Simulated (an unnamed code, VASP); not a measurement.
**One calculation of K2BC2, two programs**

The input INCAR:

```
PREC     = Accurate       # precision mode
ENCUT    = 520            # plane-wave cutoff, eV
EDIFF    = 1E-6           # SCF threshold, eV
ISMEAR   = -1             # smearing method
SIGMA    = 0.1            # smearing width, eV
LREAL    = False          # projectors in reciprocal space
LASPH    = True           # aspherical terms in the spheres
NELM     = 80             # most SCF steps
ALGO     = Normal         # electronic algorithm
ISIF     = 2              # what is computed and relaxed
LWAVE    = False          # write WAVECAR
LCHARG   = False          # write CHGCAR
GGA      = PE             # functional
NBANDS   = 22             # bands
```

The input KPOINTS:

```
regular mesh
0
Gamma
  9 9 9
```

The input POSCAR:

```
K2BC2
1.0
    0.0000000000      3.8715070000      0.0000000000
    3.8715070000      0.0000000000      0.0000000000
    1.9357530000      1.9357530000     -6.2125820000
B K C
1 2 2
Direct
    0.0000000000      0.0000000000      0.0000000000
    0.3475900000      0.3475900000      0.3048200000
    0.6524100000      0.6524100000      0.6951800000
    0.1381600000      0.1381600000      0.7236800000
    0.8618400000      0.8618400000      0.2763200000
```

Input for the unnamed code:

```yaml
crystal:
  lattice:
    - [0.0, 3.871507, 0.0]
    - [3.871507, 0.0, 0.0]
    - [1.935753, 1.935753, -6.212582]
  atoms:
    - { symbol: B, position: [0.0, 0.0, 0.0] }
    - { symbol: K, position: [0.34759, 0.34759, 0.30482] }
    - { symbol: K, position: [0.65241, 0.65241, 0.69518] }
    - { symbol: C, position: [0.13816, 0.13816, 0.72368] }
    - { symbol: C, position: [0.86184, 0.86184, 0.27632] }
  symmetry: { tolerance: 0.0003 }
kpoints:
  mp_grid: { grid: [9, 9, 9], shift: [0, 0, 0] }
  band_path:
    path:
      - [0.0, 0.0, 0.0]
      - [0.5, 0.5, 0.5]
      - [0.5, 0.5, 0.25]
      - [0.0, 0.5, 0.0]
      - [0.0, 0.0, 0.0]
      - [0.0, 0.0, -0.5]
      - [0.0, 0.45145709, -0.27427146]
      - [0.0, 0.54854291, 0.27427146]
      - [0.0, 0.0, 0.0]
      - [0.5, 0.5, 0.5]
      - [0.45145709, 0.54854291, 0.5]
    npoints: 14
magnetization:
  spin_polarized: false
scf:
  occupations: { method: fermi_dirac }
  lower_state_search: "off"
  max_iter: 200
hamiltonian:
  pseudopotentials: { kind: paw }
  xc: pbe
basis:
  ecutwfc: 420
  fft_grid_basis: typed
output:
  forces: true
  stress: true
  eigenvalues: true
  bader: true
  populations: true
  elf: true
  write_potential: true
  volumetric_format: npy
  dos:
    e_range: [-12, 8]
    de: 0.05
    projected: { site_lists: { B: [B], C: [C], K: [K] } }
  write_density: true
checkpoint:
  read: saved_state
```

Alike in both runs: task single point; functional PBE; k mesh 9 × 9 × 9; no spin polarisation.

|  | VASP | unnamed code |
| --- | --- | --- |
| version | VASP 6.6.1 | unnamed code |
| potentials or method | VASP PAW PBE potentials, release 64 (B, K_sv, C) | PAW plane waves |
| plane-wave cutoff (eV) | 520 | 420 |
| occupations | fermi-dirac, width 0.1 eV | fermi-dirac |
| valence electrons in the cell | 29 | 29 |

The unnamed code gave:

```
pressure (GPa)                                                : -1.8
traceless stress, the component that is largest in VASP (GPa) : -20.82
rms of the force components (eV/Å)                            : 2.393
```

Problem. Estimate VASP's values.

Solution. Pressure (GPa): -1.6; traceless stress, the component that is largest in VASP (GPa): -20.82; rms of the force components (eV/Å): 2.398.

Atom by atom the forces differ by 0.007 eV/Å (rms over components).

How long it took:

|  | unnamed code | VASP |
| --- | --- | --- |
| wall time | 34 s | not given |
| run on | 1 thread | 1 core |
| processor | Intel Xeon 6975P-C (Granite Rapids) | AMD EPYC 7R13 (Zen 3) |
| launch command | `dft run input.yaml --threads 1 --pin off --max-ram 2560MiB --backend cpu --events-out ev --progress --plain --runs-dir out` | `mpirun -np 1 vasp_std > vasp.out` |

Each run was timed once on a host shared with other jobs, which can slow it. A run may also have computed things that aren't shown. The unnamed code was a development build. These times show the scale of the cost.
